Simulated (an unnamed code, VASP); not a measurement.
SbS5 in VASP and in the unnamed code

```xyz
6
Lattice="5.9587 0.0000 0.0000 -2.9794 5.1604 0.0000 0.0000 0.0000 4.8137" Properties=species:S:1:pos:R:3 pbc="T T T"
Sb    0.0000    0.0000    0.0000
S     0.0000    3.4403    0.0000
S     2.9794    1.7201    0.0000
S     2.9794    0.0000    2.4069
S     1.4897    2.5802    2.4069
S    -1.4897    2.5802    2.4069
```

Change from the starting cell: species swapped into the SmCu5 type (P6/mmm, No. 191).

Alike in both runs: task relaxation of cell and atoms; functional PBE; k mesh 3 × 3 × 4; occupations gaussian, width 0.1 eV; no spin polarisation.

|  | VASP | unnamed code |
| --- | --- | --- |
| version | VASP 6.6.1 | unnamed code |
| potentials or method | VASP PAW PBE potentials, release 64 (Sb_d_GW, S), cutoff 500 eV | scalar-relativistic, plane waves, PAW |
| valence electrons in the cell | 45 | 45 |

```csv
,VASP,unnamed code,unnamed code less VASP
"gap on the k mesh at the Fermi level, each at its own relaxed structure (eV)",none,none,-
relaxed volume (Å³/atom),20.03,19.02,-1.011
relaxed length of the cell vector where the two differ most in proportion (Å),3.294,3.864,+0.5703
```

A gap of «none» marks a metal or a gap that the smearing closes. One of these differences is far larger than is usual between the two programs; its cause wasn't traced.

The k mesh is coarse, so the values compare programs but aren't converged. Spin-orbit coupling is off throughout. Noted on VASP's run: the volume moved by over 15 %.

Time and hardware:

|  | VASP | unnamed code |
| --- | --- | --- |
| wall time | not given | 55 s |
| run on | 1 core | 1 thread |
| processor | Intel Xeon Platinum 8375C (Ice Lake) | AMD EPYC (Zen 3) |
| launch command | `mpirun -np 1 vasp_std > vasp.out` | `dft run input.yaml --threads 1 --pin off --max-ram 2560MiB --backend cpu --events-out ev --progress --plain --runs-dir out` |

Each time is that of a single run on a shared host, so it is rough. The unnamed code's time covers its whole relaxation, of 9 steps. The unnamed code was a development build.
